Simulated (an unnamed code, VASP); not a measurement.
C in VASP and in the unnamed code

Contents of POSCAR:

```
C
1.0
    0.0000000000      1.7356381642      1.8691487922
    1.7356381642      0.0000000000      1.8691487922
    1.7356381642      1.7356381642      0.0000000000
C
2
Direct
    0.5000000000      0.5000000000      0.5000000000
    0.7500000000      0.7500000000      0.7500000000
```

Contents of INCAR.step1:

```
PREC     = Accurate       # precision mode
ENCUT    = 1430           # plane-wave cutoff, eV
ISMEAR   = 0              # smearing method
SIGMA    = 0.05           # smearing width, eV
LREAL    = F              # projectors in reciprocal space
LASPH    = T              # aspherical terms in the spheres
NELM     = 120            # most SCF steps
NBANDS   = 11             # bands
GGA      = PE             # functional
ALGO     = Normal         # electronic algorithm
EDIFF    = 1E-5           # SCF threshold, eV
LWAVE    = T              # write WAVECAR
LCHARG   = F              # write CHGCAR
GGA_COMPAT= F
```

Contents of INCAR.step2:

```
PREC     = Accurate       # precision mode
ENCUT    = 1430           # plane-wave cutoff, eV
EDIFF    = 1E-6           # SCF threshold, eV
ISMEAR   = 0              # smearing method
SIGMA    = 0.05           # smearing width, eV
LREAL    = F              # projectors in reciprocal space
LASPH    = T              # aspherical terms in the spheres
NELM     = 120            # most SCF steps
ALGO     = Normal         # electronic algorithm
ISIF     = 2              # what is computed and relaxed
LWAVE    = F              # write WAVECAR
LCHARG   = T              # write CHGCAR
METAGGA  = R2SCAN         # meta-GGA
LMIXTAU  = T            
LELF     = T              # ELF
LVHAR    = T            
NBANDS   = 11             # bands
ISTART   = 1            
GGA_COMPAT= F
```

Contents of KPOINTS:

```
regular mesh
0
Gamma
  12 12 12
```

Input for the unnamed code:

```yaml
crystal:
  lattice:
    - [0.0, 1.7356381642, 1.8691487922]
    - [1.7356381642, 0.0, 1.8691487922]
    - [1.7356381642, 1.7356381642, 0.0]
  atoms:
    - { symbol: C, position: [0.5, 0.5, 0.5] }
    - { symbol: C, position: [0.75, 0.75, 0.75] }
basis:
  ecutwfc: 500
kpoints:
  mp_grid: { grid: [12, 12, 12] }
hamiltonian:
  xc: r2scan
scf:
  occupations: { method: gaussian, width: 0.05 }
output:
  forces: true
  stress: true
  eigenvalues: true
```

Change from the starting cell: strain -0.025 along x and y, +0.050 along z, atoms carried along.

Alike in both runs: task single point; functional r2SCAN; k mesh 12 × 12 × 12; occupations gaussian, width 0.05 eV; no spin polarisation.

|  | VASP | unnamed code |
| --- | --- | --- |
| version | VASP 6.6.1 | unnamed code |
| potentials or method | VASP PAW PBE potentials, release 64 (C_h) | scalar-relativistic, plane waves, PAW |
| plane-wave cutoff (eV) | 1430 | 500 |
| valence electrons in the cell | 8 | 8 |

The unnamed code gave:

| Property | Result |
| --- | --- |
| gap on the k mesh at the Fermi level (eV) | 3.41 |
| least direct gap on the mesh (eV) | 5.20 |
| pressure (GPa) | 1.1 |
| traceless stress, the component that is largest in VASP (GPa) | -52.80 |

**Question.** Estimate VASP's values.

**Answer.** gap on the k mesh at the Fermi level (eV): 3.41; least direct gap on the mesh (eV): 5.20; pressure (GPa): 0.5; traceless stress, the component that is largest in VASP (GPa): -52.91.

VASP's potentials were made for PBE, not for r2SCAN.

How long it took:

- unnamed code: 1.4 s of wall time on 2 threads of a virtual AMD Turin (Zen 5), started by `dft run input.yaml --threads 2 --pin off --max-ram 5120MiB --backend cpu --events-out ev --progress --plain --runs-dir out`.

Each time is that of a single run on a host shared with other jobs, which can slow it. A time includes anything else that the run computed. The unnamed code was a development build. These times show the scale of the cost.
